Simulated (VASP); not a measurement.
# Be3Se2O (P-62m) in VASP: relaxation of cell and atoms with PBE

Aim: the relaxation of cell and atoms of Be3Se2O with PBE.

All numbers are computed with VASP 6.6.1; they aren't measurements. Logs are shortened: lines on timing, memory, paths and dates and some standing lists are left out, and cuts for length are marked.

## Step 1: The cell of the first run

Symmetry: P-62m, No. 189, hexagonal system. The conventional cell has a = 5.095 Å, b = 5.095 Å, c = 4.559 Å, α = 90.00°, β = 90.00°, γ = 120.00°. Within 2.6 Å of Be (site symmetry m2m) lie 2 Be at 1.90 Å and 2 Se at 2.07 Å and 2 O at 2.53 Å. Within 2.7 Å of Se (site symmetry -6) lie 3 Be at 2.07 Å. Within 3.3 Å of O (site symmetry -62m) lie 6 Be at 2.53 Å.

The cell was generated, and may not be a known phase.

## Step 2: Relaxation of cell and atoms, PBE

Contents of INCAR:

```
SYSTEM = Be3Se2O
ALGO = Normal ; EDIFF = 1E-7
EDIFFG = -0.08 ; ENCUT = 600
GGA = PE ; GGA_COMPAT = .False.
IBRION = 2 ; ISIF = 3
ISMEAR = 0 ; LASPH = .True.
LCHARG = .False. ; LREAL = .False.
LWAVE = .False. ; NELM = 120
NELMIN = 4 ; NSW = 36
PREC = Accurate ; SIGMA = 0.15
```

Contents of KPOINTS:

```
k-points
0
Gamma
  3 3 3
  0 0 0
```

Contents of POSCAR:

```
Be3Se2O
1.0
    5.0953797500      0.0000000000      0.0000000000
   -2.5476898700      4.4127283000      0.0000000000
    0.0000000000      0.0000000000      4.5591253000
Be Se O
3 2 1
Direct
    0.2153655200      0.0000000000      0.5000000000
    0.0000000000      0.2153655200      0.5000000000
    0.7846344800      0.7846344800      0.5000000000
    0.3333333300      0.6666666700      0.5000000000
    0.6666666700      0.3333333300      0.5000000000
    0.0000000000      0.0000000000      0.0000000000
```

Potentials or basis: VASP PAW PBE potentials, release 64 (Be, Se, O).

Launch:

```
cat potpaw_PBE.64/Be/POTCAR potpaw_PBE.64/Se/POTCAR potpaw_PBE.64/O/POTCAR > POTCAR
mpirun -np 1 vasp_std > vasp.out
```

OUTCAR:

```text
SYSTEM = Be3Se2O
   EDIFF = 1E-7
   EDIFFG = -0.08
   ENCUT = 600
   GGA = PE
   IBRION = 2
   ISIF = 3
   ISMEAR = 0
   LASPH = .True.
   LREAL = .False.
   NELM = 120
   NELMIN = 4
   NSW = 36
   PREC = Accurate

 ion  position               nearest neighbor table
   1  0.215  0.000  0.500-   2 1.90   3 1.90   4 2.07   5 2.07
   2  0.000  0.215  0.500-   3 1.90   1 1.90   5 2.07   4 2.07
   3  0.785  0.785  0.500-   2 1.90   1 1.90   5 2.07   4 2.07
   4  0.333  0.667  0.500-   1 2.07   2 2.07   3 2.07
   5  0.667  0.333  0.500-   2 2.07   1 2.07   3 2.07
   6  0.000  0.000  0.000-

  LATTYP: Found a hexagonal cell.
 ALAT       =     5.0953797500
 C/A-ratio  =     0.8947567254

  Lattice vectors:

 A1 = (   5.0953797500,   0.0000000000,   0.0000000000)
 A2 = (  -2.5476898700,   4.4127283000,   0.0000000000)
 A3 = (   0.0000000000,   0.0000000000,   4.5591253000)

Analysis of symmetry for initial positions (statically):
=====================================================================
 Subroutine PRICEL returns:
 Original cell was already a primitive cell.

 Routine SETGRP: Setting up the symmetry group for a
 hexagonal supercell.

 Subroutine GETGRP returns: Found 12 space group operations
 (whereof 12 operations were pure point group operations)
 out of a pool of 24 trial point group operations.

The static configuration has the point symmetry D_3h.

Analysis of symmetry for dynamics (positions and initial velocities):
=====================================================================
 Subroutine PRICEL returns:
 Original cell was already a primitive cell.

 Routine SETGRP: Setting up the symmetry group for a
 hexagonal supercell.

 Subroutine GETGRP returns: Found 12 space group operations
 (whereof 12 operations were pure point group operations)
 out of a pool of 24 trial point group operations.

The dynamic configuration has the point symmetry D_3h.

 Subroutine INISYM returns: Found 12 space group operations
 (whereof 12 operations are pure point group operations),
 and found     1 'primitive' translations

----------------------------------------------------------------------------------------

                                     Primitive cell

  volume of cell :     102.5098

  direct lattice vectors                    reciprocal lattice vectors
     5.095379750  0.000000000  0.000000000     0.196256226  0.113308585  0.000000000
    -2.547689870  4.412728300  0.000000000     0.000000000  0.226617170  0.000000000
     0.000000000  0.000000000  4.559125300     0.000000000  0.000000000  0.219340320

  length of vectors
[... 93 lines left out ...]
  Fermi-wavevector in a.u.,A,eV,Ry     =   1.008998  1.906729 13.851768  1.018076
  Thomas-Fermi vector in A             =   2.141899
   LORBIT       =      0    0 simple, 1 ext, 2 COOP (PROOUT), +10 PAW based schemes
   GGA     = PE    functional components
   LHFCALC =     F    Hartree Fock is set to
   AEXX    =    0.0000 exact exchange contribution
   IVDW    =     0    specifies the selected vdW correction
   LEPSILON=     F    determine dielectric tensor
   LRPA    =     F    only Hartree local field effects (RPA)
 conjugate gradient relaxation of ions
 non-spin polarized calculation
 Gauss-broadening in eV      SIGMA  =   0.15
  energy-cutoff  :      600.00
  volume of cell :      102.51
 maximum number of plane-waves:      3438
 NGX is ok and might be reduce to    42

--------------------------------------- Ionic step        1  -------------------------------------------

 number of electron      23.9999996 magnetization

 Free energy of the ion-electron system (eV)
  ---------------------------------------------------
  ext. energy  EPLUGINS =         0.00000000
  ---------------------------------------------------
  free energy    TOTEN  =       -21.08934566 eV

  energy without entropy =      -21.03053472  energy(sigma->0) =      -21.05994019

------------------------ aborting loop because EDIFF is reached ----------------------------------------

  FORCE on cell =-STRESS in cart. coord.  units (eV):
  Direction    XX          YY          ZZ          XY          YZ          ZX
  --------------------------------------------------------------------------------------
  -------------------------------------------------------------------------------------
  Total       12.3561568     12.3561568    -10.2952732      0.0000000      0.0000000      0.0000000
  in kB      193.1206530    193.1206525   -160.9100563      0.0000002      0.0000000      0.0000000
  external PRESSURE =      75.1104164 kB  Pullay stress =       0.0000000 kB
[... 101 lines left out ...]
  FREE ENERGIE OF THE ION-ELECTRON SYSTEM (eV)
  ---------------------------------------------------
  free  energy   TOTEN  =       -23.9922432284 eV

  energy  without entropy=      -23.9738857016  energy(sigma->0) =      -23.98306447

 E-fermi :   4.8962     XC(G=0):  -9.3963

 val. band max:        4.8949420179   @ k =   0.3333   0.3333   0.0000
 cond. band min:       5.2679251731   @ k =   0.3333   0.0000   0.0000
 fundamental gap:      0.3729831551
 Fermi energy:         4.8962463676

 k-point     1 :       0.0000    0.0000    0.0000
  band No.  band energies     occupation
      1     -14.7472      2.00000
      2     -10.5197      2.00000
      3      -9.2609      2.00000
      4      -2.0461      2.00000
      5      -2.0461      2.00000
      6      -1.6897      2.00000
[... 91 lines left out ...]
      3      -9.1597      2.00000
      4      -2.7657      2.00000
      5      -1.0390      2.00000
      6      -1.0390      2.00000
[... 8 lines left out ...]
     15       6.9849      0.00000
     16       7.2727      0.00000

[... ionic steps 4 to 8 ...]

--------------------------------------- Ionic step        9  -------------------------------------------

 number of electron      24.0000001 magnetization

------------------------ aborting loop because EDIFF is reached ----------------------------------------
[... 75 lines left out ...]
--------------------------------------- Ionic step       11  -------------------------------------------

 number of electron      24.0000001 magnetization

 Free energy of the ion-electron system (eV)
  ---------------------------------------------------
  ext. energy  EPLUGINS =         0.00000000
  ---------------------------------------------------
  free energy    TOTEN  =       -26.84291073 eV

  energy without entropy =      -26.83031429  energy(sigma->0) =      -26.83661251

 E-fermi :   5.7543     XC(G=0):  -9.8351

 val. band max:        5.7541320366   @ k =   0.3333   0.3333   0.0000
 cond. band min:       6.2516160695   @ k =   0.3333   0.0000   0.0000
 fundamental gap:      0.4974840328
 Fermi energy:         5.7542669218

 k-point     1 :       0.0000    0.0000    0.0000
  band No.  band energies     occupation
      1     -14.8625      2.00000
      2      -9.9566      2.00000
      3      -8.2266      2.00000
      4      -1.5325      2.00000
      5      -1.5325      2.00000
      6      -1.3156      2.00000
[... 136 lines left out ...]
  FREE ENERGIE OF THE ION-ELECTRON SYSTEM (eV)
  ---------------------------------------------------
  free  energy   TOTEN  =       -26.8429107350 eV

  energy  without entropy=      -26.8303142942  energy(sigma->0) =      -26.83661251

 reached required accuracy - stopping structural energy minimisation
```

OSZICAR:

```text
N       E                     dE             d eps       ncg     rms          rms(c)
DAV:   1     0.114724727964E+03    0.11472E+03   -0.10717E+04   192   0.142E+03
DAV:   2    -0.152010601911E+02   -0.12993E+03   -0.12857E+03   288   0.230E+02
DAV:   3    -0.234989378622E+02   -0.82979E+01   -0.82655E+01   280   0.645E+01
[... 129 lines left out ...]
DAV:   5    -0.268429497077E+02    0.75626E-04   -0.98950E-04   240   0.256E-01    0.523E-02
DAV:   6    -0.268429161355E+02    0.33572E-04   -0.15083E-04   232   0.101E-01    0.235E-02
DAV:   7    -0.268429101935E+02    0.59420E-05   -0.66823E-05   240   0.583E-02    0.894E-03
DAV:   8    -0.268429106565E+02   -0.46301E-06   -0.42736E-06   208   0.159E-02    0.197E-03
DAV:   9    -0.268429107350E+02   -0.78406E-07   -0.29738E-07   272   0.393E-03
  11 F= -.26842911E+02 E0= -.26836613E+02  d E =-.378851E-02
```

CONTCAR:

```text
Be3Se2O
   1.00000000000000
     5.5876776959291563    0.0000000003255563   -0.0000000000000000
    -2.7938388421995550    4.8390708261060178   -0.0000000000000000
    -0.0000000000000000    0.0000000000000000    3.0760296399224405
  Be              Se              O
     3     2     1
Direct
     0.2337804160197706    0.9999999999973300    0.5000000000000000
     0.0000000000011756    0.2337804160274618    0.5000000000000000
     0.7662195839790538    0.7662195839752082    0.5000000000000000
     0.3333333300000021    0.6666666699999979    0.5000000000000000
     0.6666666699999979    0.3333333300000021    0.5000000000000000
     0.0000000000000000    0.0000000000000000    0.0000000000000000

  0.00000000E+00  0.00000000E+00  0.00000000E+00
  0.00000000E+00  0.00000000E+00  0.00000000E+00
  0.00000000E+00  0.00000000E+00  0.00000000E+00
  0.00000000E+00  0.00000000E+00  0.00000000E+00
  0.00000000E+00  0.00000000E+00  0.00000000E+00
  0.00000000E+00  0.00000000E+00  0.00000000E+00
```

Wall time 3 min (1 thread of Intel Xeon (Emerald Rapids), shared host); peak memory 0.25 GiB.

Results:

| Item | Value |
| --- | --- |
| Free energy | -26.8429 eV |
| Relaxed volume | 13.86 Å³/atom |
| Relaxed cell | a = 5.588 Å, b = 5.588 Å, c = 3.076 Å, α = 90.00°, β = 90.00°, γ = 120.00° |
| Space group after relaxing (to 0.1 Å) | P-62m (No. 189) |
| Energy gained by relaxing | 958.9 meV/atom |
| Ionic steps | 11 |
| Pressure after relaxing | -0.3 GPa |
| Largest force after relaxing | 0.006 eV/Å |
| Band gap on the k mesh | zero (filled and empty bands touch) |

Forces in eV/Å, atoms in the order of the input:
```
Be  -0.006  0.000  0.000
Be   0.003 -0.005  0.000
Be   0.003  0.005  0.000
Se   0.000  0.000  0.000
Se   0.000  0.000  0.000
O    0.000  0.000  0.000
```

The path:
| step | energy change (eV) | largest force (eV/Å) | pressure (GPa) | volume (Å³) |
| --- | --- | --- | --- | --- |
| 1 | 0.0000 | 1.7494 | 7.51 | 102.51 |
| 2 | -2.5048 | 0.7201 | -7.56 | 113.63 |
| 3 | -2.9029 | 0.3294 | -11.37 | 117.86 |
| 4 | -5.0194 | 0.6458 | -10.31 | 99.22 |
| 5 | -5.2115 | 0.8165 | -8.67 | 94.90 |
| 6 | -5.2334 | 0.8454 | -7.75 | 93.09 |
| 7 | -5.6409 | 0.9999 | 2.76 | 81.28 |
| 8 | -5.6429 | 0.9932 | 1.99 | 81.91 |
| 9 | -5.7492 | 0.0671 | 1.13 | 81.90 |
| 10 | -5.7498 | 0.0138 | 1.08 | 81.90 |
| 11 | -5.7536 | 0.0057 | -0.26 | 83.17 |

Final structure:
```cif
data_structure
_symmetry_space_group_name_H-M 'P 1'
_symmetry_Int_Tables_number 1
_cell_length_a 5.5877
_cell_length_b 5.5877
_cell_length_c 3.0760
_cell_angle_alpha 90.000
_cell_angle_beta 90.000
_cell_angle_gamma 120.000
_cell_volume 83.17
loop_
_atom_site_label
_atom_site_type_symbol
_atom_site_fract_x
_atom_site_fract_y
_atom_site_fract_z
_atom_site_occupancy
Be1 Be 0.23378 0.00000 0.50000 1
Be2 Be 0.00000 0.23378 0.50000 1
Be3 Be 0.76622 0.76622 0.50000 1
Se1 Se 0.33333 0.66667 0.50000 1
Se2 Se 0.66667 0.33333 0.50000 1
O1 O 0.00000 0.00000 0.00000 1
```

Caveat: the k points lie up to 0.68 Å⁻¹ apart in the final cell; the volume moved by over 15 % at a fixed basis, so the end points are rough; semilocal functionals underestimate gaps, and a narrow one can read as zero.

The gap in the log of VASP goes by the Fermi energy; the results here count the filled bands.